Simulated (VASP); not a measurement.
Here is a VASP 6.6.1 calculation.

The input INCAR:

```
PREC = Accurate ; ENCUT = 520
EDIFF = 1E-6 ; ISMEAR = -1
SIGMA = 0.03 ; LREAL = False
LASPH = True ; NELM = 150
ALGO = Normal ; ISIF = 2
LWAVE = False ; LCHARG = False
ISPIN = 2 ; MAGMOM = 4 0 0
LORBIT = 11 ; LMAXMIX = 4
LDAU = True ; LDAUTYPE = 2
LDAUL = 2 -1 ; LDAUU = 7 0
LDAUJ = 0 0 ; LDAUPRINT = 1
GGA = CA ; NBANDS = 24
```

Contents of KPOINTS:

```
regular mesh
0
Gamma
  11 11 6
```

File POSCAR:

```
MnO2
1.0
    2.8565781804      0.0000000000      0.0000000000
   -1.4282890902      2.4738692722      0.0000000000
    0.0000000000      0.0000000000      4.6013740589
Mn O
1 2
Direct
    0.0000000000      0.0000000000      0.5000000000
    0.6666666667      0.3333333333      0.2937074300
    0.3333333333      0.6666666667      0.7062925700
```

Potentials or basis: VASP PAW LDA potentials, release 64 (Mn_pv, O).

Command:

```bash
$ cat potpaw_LDA.64/Mn_pv/POTCAR potpaw_LDA.64/O/POTCAR > POTCAR
$ mpirun -np 1 vasp_std > vasp.out
```

Task: Predict the largest force.

Result: 0.104 eV/Å.

Task: Predict the band gap on the k mesh.

Result: 1.40 eV (least direct gap 1.61 eV).

Task: Predict the site moments.

Result: Mn +3.39; O -0.19 μB.

Task: What does it give for the pressure?

Result: 2.7 GPa.

Stress tensor (GPa, compression positive):
```
 4.16  0.00  0.00
 0.00  4.16  0.00
 0.00  0.00 -0.14
```

Caveat: a cell with one magnetic atom can't hold antiferromagnetic order, which such compounds often take. The state reached can hang on the start; a lower one may exist.

Cost: the LDA+U single point behind this (3 atoms in its input) needed 3.9 min on one MPI rank of virtual AMD Turin. The host was shared with other jobs.
